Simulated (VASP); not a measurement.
# Co (I4_1/amd) in VASP: single point with PBE

Aim: the single point of Co with PBE.

Program: VASP 6.6.1. These are calculated values, not measurements. Logs are shortened: lines on timing, memory, paths and dates and some standing lists are left out, and cuts for length are marked.

## 1. The cell of the first run

The structure is tetragonal, space group I4_1/amd (No. 141). The conventional cell has a = 4.445 Å, b = 4.445 Å, c = 2.366 Å, α = 90.00°, β = 90.00°, γ = 90.00°. Within 3.0 Å of Co (site symmetry -4m2) lie 10 Co at 2.30 to 2.84 Å.

## 2. Single point, PBE, collinear spin, ferromagnetic start

File INCAR:

```
SYSTEM = Co
PREC     = Accurate       ! precision mode
ENCUT    = 520            ! plane-wave cutoff, eV
EDIFF    = 1E-6           ! SCF threshold, eV
ISMEAR   = -1             ! smearing method
SIGMA    = 0.1            ! smearing width, eV
LREAL    = .FALSE.        ! projectors in reciprocal space
LASPH    = .TRUE.         ! aspherical terms in the spheres
NELM     = 150            ! most SCF steps
ALGO     = Normal         ! electronic algorithm
ISIF     = 2              ! what is computed and relaxed
LWAVE    = .FALSE.        ! write WAVECAR
LCHARG   = .TRUE.         ! write CHGCAR
ISPIN    = 2              ! spin polarisation
MAGMOM   = 1.7 1.7        ! initial moments
LORBIT   = 11             ! projections on sites
LMAXMIX  = 4              ! l up to which the mixer works
GGA      = PE             ! functional
LELF     = .TRUE.         ! ELF
LVHAR    = .TRUE.       
NBANDS   = 20             ! bands
```

File KPOINTS:

```
regular mesh
0
G
  18 18 18
  0 0 0
```

File POSCAR:

```
Co
1.0
   -2.2226489197      2.2226489197      1.1829225052
    2.2226489197     -2.2226489197      1.1829225052
    2.2226489197      2.2226489197     -1.1829225052
Co
2
Direct
   -0.3750000000     -0.1250000000     -0.2500000000
    0.3750000000      0.1250000000      0.2500000000
```

Potentials or basis: VASP PAW PBE potentials, release 64 (Co).

Launch:

```bash
$ cat potpaw_PBE.64/Co/POTCAR > POTCAR
$ mpirun -np 1 vasp_std > vasp.out
```

OUTCAR:

```text
SYSTEM = Co
   PREC = Accurate
   ENCUT = 520
   EDIFF = 1E-6
   ISMEAR = -1
   LREAL = .FALSE.
   LASPH = .TRUE.
   NELM = 150
   ISIF = 2
   ISPIN = 2
   LORBIT = 11
   GGA = PE

 ion  position               nearest neighbor table
   1  0.625  0.875  0.750-   2 2.30   2 2.30   2 2.30   2 2.30   2 2.84   2 2.84   2 2.84   2 2.84

   2  0.375  0.125  0.250-   1 2.30   1 2.30   1 2.30   1 2.30   1 2.84   1 2.84   1 2.84   1 2.84

  LATTYP: Found a body centered tetragonal cell.
 ALAT       =     4.4452978394
 C/A-ratio  =     0.5322129351

  Lattice vectors:

 A1 = (  -2.2226489197,   2.2226489197,   1.1829225052)
 A2 = (   2.2226489197,  -2.2226489197,   1.1829225052)
 A3 = (   2.2226489197,   2.2226489197,  -1.1829225052)

Analysis of symmetry for initial positions (statically):
=====================================================================
 Subroutine PRICEL returns:
 Original cell was already a primitive cell.

 Routine SETGRP: Setting up the symmetry group for a
 body centered tetragonal supercell.

 Subroutine GETGRP returns: Found 16 space group operations
 (whereof  4 operations were pure point group operations)
 out of a pool of 16 trial point group operations.

The static configuration has the point symmetry C_2h.
 The point group associated with its full space group is D_4h.

Analysis of symmetry for dynamics (positions and initial velocities):
=====================================================================
 Subroutine PRICEL returns:
 Original cell was already a primitive cell.

 Routine SETGRP: Setting up the symmetry group for a
 body centered tetragonal supercell.

 Subroutine GETGRP returns: Found 16 space group operations
 (whereof  4 operations were pure point group operations)
 out of a pool of 16 trial point group operations.

The dynamic configuration has the point symmetry C_2h.
 The point group associated with its full space group is D_4h.

Analysis of structural, dynamic, and magnetic symmetry:
=====================================================================
 Subroutine PRICEL returns:
 Original cell was already a primitive cell.

 Routine SETGRP: Setting up the symmetry group for a
 body centered tetragonal supercell.

 Subroutine GETGRP returns: Found 16 space group operations
 (whereof  4 operations were pure point group operations)
 out of a pool of 16 trial point group operations.

The overall configuration has the point symmetry C_2h.
 The point group associated with its full space group is D_4h.

[... 113 lines left out ...]
   ISMEAR =    -1;   SIGMA  =   0.10  broadening in eV -4-tet -1-fermi 0-gaus
   EFERMI_NEDOS =   21; number of points for ismear=-14 and -15
   IALGO  =     38    algorithm
   IMIX   =      4    mixing-type and parameters
     AMIX     =   0.40;   BMIX     =  1.00
     AMIX_MAG =   1.60;   BMIX_MAG =  1.00
  volume/ion in A,a.u.               =      11.69        78.87
  Fermi-wavevector in a.u.,A,eV,Ry     =   1.500536  2.835601 30.634977  2.251607
  Thomas-Fermi vector in A             =   2.612023
   LORBIT       =     11    0 simple, 1 ext, 2 COOP (PROOUT), +10 PAW based schemes
   GGA     = PE    functional components
   LHFCALC =     F    Hartree Fock is set to
   AEXX    =    0.0000 exact exchange contribution
   IVDW    =     0    specifies the selected vdW correction
   LEPSILON=     F    determine dielectric tensor
   LRPA    =     F    only Hartree local field effects (RPA)
 spin polarized calculation
  energy-cutoff  :      520.00
  volume of cell :       23.38
 maximum number of plane-waves:       646
 NGX is ok and might be reduce to    28

 number of electron      17.9999997 magnetization       3.4918870

 Free energy of the ion-electron system (eV)
  ---------------------------------------------------
  ext. energy  EPLUGINS =         0.00000000
  ---------------------------------------------------
  free energy    TOTEN  =       -13.04183303 eV

  energy without entropy =      -12.94841782  energy(sigma->0) =      -12.99512542

 E-fermi :   9.5330     XC(G=0): -12.9110

 val. band max:        9.5315787101   @ k =   0.1111   0.1111   0.0556
 cond. band min:       9.5331515791   @ k =   0.3333   0.2778   0.1111
 fundamental gap:      0.0015728690
 Fermi energy:         9.5330255321

 spin component 1

 k-point     1 :       0.0000    0.0000    0.0000
  band No.  band energies     occupation
      1       0.7917      1.00000
      2       4.2533      1.00000
      3       5.3469      1.00000
      4       5.5895      1.00000
      5       5.9722      1.00000
      6       7.8173      1.00000
[... 541 lines left out ...]
     19      30.9836      0.00000
     20      31.9852      0.00000

 [... further k-points ...]

 spin component 2

 k-point     1 :       0.0000    0.0000    0.0000
  band No.  band energies     occupation
      1       0.9031      1.00000
      2       5.6485      1.00000
      3       6.6534      1.00000
      4       6.9119      1.00000
      5       7.4375      1.00000
      6       9.8161      0.05568
[... 541 lines left out ...]
     19      31.4434      0.00000
     20      32.3304      0.00000

 [... further k-points ...]
[... 5 lines left out ...]
  --------------------------------------------------------------------------------------
  -------------------------------------------------------------------------------------
  Total        0.8024584      0.8024584      0.8325207     -0.0000000     -0.0000000      0.0000000
  in kB       55.0015708     55.0015708     57.0620813     -0.0000000     -0.0000000      0.0000000
  external PRESSURE =      55.6884077 kB  Pullay stress =       0.0000000 kB

 VOLUME and BASIS-vectors are now :
 -----------------------------------------------------------------------------
  energy-cutoff  :      520.00
  volume of cell :       23.38
      direct lattice vectors                 reciprocal lattice vectors
    -2.222648920  2.222648920  1.182922505     0.000000000  0.224956805  0.422681957
     2.222648920 -2.222648920  1.182922505     0.224956805  0.000000000  0.422681957
     2.222648920  2.222648920 -1.182922505     0.224956805  0.224956805  0.000000000

 POSITION                                       TOTAL-FORCE (eV/Angst)
 -----------------------------------------------------------------------------------
      2.22265      1.11132      0.88719        -0.000000      0.000000      0.000000
      0.00000      1.11132      0.29573         0.000000     -0.000000     -0.000000
 -----------------------------------------------------------------------------------
    total drift:                                0.000000      0.000000     -0.000000

  FREE ENERGIE OF THE ION-ELECTRON SYSTEM (eV)
  ---------------------------------------------------
  free  energy   TOTEN  =       -13.0418330273 eV

  energy  without entropy=      -12.9484178182  energy(sigma->0) =      -12.99512542

 total charge

# of ion       s       p       d       tot
------------------------------------------
    1        0.499   0.467   7.289   8.255
    2        0.499   0.467   7.289   8.255
--------------------------------------------------
tot          0.999   0.933  14.578  16.510

 magnetization (x)

# of ion       s       p       d       tot
------------------------------------------
    1       -0.003  -0.021   1.775   1.751
    2       -0.003  -0.021   1.775   1.751
--------------------------------------------------
tot         -0.005  -0.042   3.550   3.503
```

OSZICAR:

```text
N       E                     dE             d eps       ncg     rms          rms(c)
DAV:   1     0.859446459344E+02    0.85945E+02   -0.78282E+03 40024   0.116E+03
DAV:   2    -0.100889359984E+02   -0.96034E+02   -0.86458E+02 38796   0.214E+02
DAV:   3    -0.145967431785E+02   -0.45078E+01   -0.42917E+01 43252   0.560E+01
DAV:   4    -0.146650864411E+02   -0.68343E-01   -0.68281E-01 47260   0.615E+00
DAV:   5    -0.146670622177E+02   -0.19758E-02   -0.19757E-02 45216   0.993E-01    0.131E+01
DAV:   6    -0.133942545034E+02    0.12728E+01   -0.70916E+00 43760   0.510E+01    0.729E+00
DAV:   7    -0.130614586334E+02    0.33280E+00   -0.10852E+00 45188   0.190E+01    0.378E+00
DAV:   8    -0.130539174594E+02    0.75412E-02   -0.20368E-02 49932   0.127E+00    0.200E+00
DAV:   9    -0.130401851494E+02    0.13732E-01   -0.45715E-03 57804   0.967E-01    0.637E-01
DAV:  10    -0.130418042237E+02   -0.16191E-02   -0.10304E-03 51136   0.456E-01    0.134E-01
DAV:  11    -0.130418230118E+02   -0.18788E-04   -0.10784E-04 54704   0.132E-01    0.459E-02
DAV:  12    -0.130418293000E+02   -0.62881E-05   -0.97955E-06 43504   0.340E-02    0.244E-02
DAV:  13    -0.130418326707E+02   -0.33707E-05   -0.17164E-06 34784   0.130E-02    0.390E-03
DAV:  14    -0.130418330273E+02   -0.35656E-06   -0.53073E-07 22640   0.764E-03
   1 F= -.13041833E+02 E0= -.12995125E+02  d E =-.934152E-01  mag=     3.4924
```

stdout:

```text
POSCAR found type information on POSCAR Co
 POSCAR found :  1 types and       2 ions
 scaLAPACK will be used
 LDA part: xc-table for (Slater+PW92), standard interpolation
 POSCAR, INCAR and KPOINTS ok, starting setup
 FFT: planning ... GRIDC
 FFT: planning ... GRID_SOFT
 FFT: planning ... GRID
 WAVECAR not read
 entering main loop
```

Wall time 11 min (1 thread of Intel Xeon 8259CL, shared host); peak memory 0.42 GiB.

What came out:

* Free energy: -13.0418 eV
* Pressure: 5.6 GPa
* Net moment: 3.49 μB per cell
* Site moments: Co +1.75 μB
* Valence electrons inside the program's atomic spheres: Co 8.26

Stress tensor (GPa, compression positive):
```
5.50 0.00 0.00
0.00 5.50 0.00
0.00 0.00 5.71
```

Levels at points of the mesh, in eV from the Fermi level:
Spin up:
```
           k point  band 7  band 8  band 9  band 10  band 11  band 12  band 13  band 14  band 15  band 16
(0.00, 0.00, 0.00)   -1.72   -1.68   -1.68    -1.00    -0.11     5.83     5.83    11.96    13.30    21.01
(0.50, 0.00, 0.00)   -1.70   -1.69   -1.00    -0.87     1.16     4.50     7.75     8.19    12.15    12.58
(0.50, 0.50, 0.00)   -1.96   -1.96   -1.32    -1.32    -1.10    -1.10    11.89    11.89    14.41    14.41
(0.50, 0.50, 0.50)   -1.61   -1.61   -1.56    -1.56    -1.28    -1.28     4.27     4.27    20.32    20.32
```
Spin down:
| k point | band 3 | band 4 | band 5 | band 6 | band 7 | band 8 | band 9 | band 10 | band 11 | band 12 |
| --- | --- | --- | --- | --- | --- | --- | --- | --- | --- | --- |
| (0.00, 0.00, 0.00) | -2.88 | -2.62 | -2.10 | 0.28 | 0.28 | 0.32 | 0.32 | 1.27 | 1.58 | 6.01 |
| (0.50, 0.00, 0.00) | -2.57 | -2.20 | -0.80 | -0.79 | -0.73 | 0.41 | 0.74 | 0.78 | 2.32 | 5.52 |
| (0.50, 0.50, 0.00) | -2.41 | -2.41 | -1.64 | -1.64 | -0.12 | -0.12 | 0.68 | 0.68 | 0.86 | 0.86 |
| (0.50, 0.50, 0.50) | -2.10 | -2.10 | -1.28 | -1.28 | -0.06 | -0.06 | 0.44 | 0.44 | 0.48 | 0.48 |

Caveat: the cell stands under pressure.
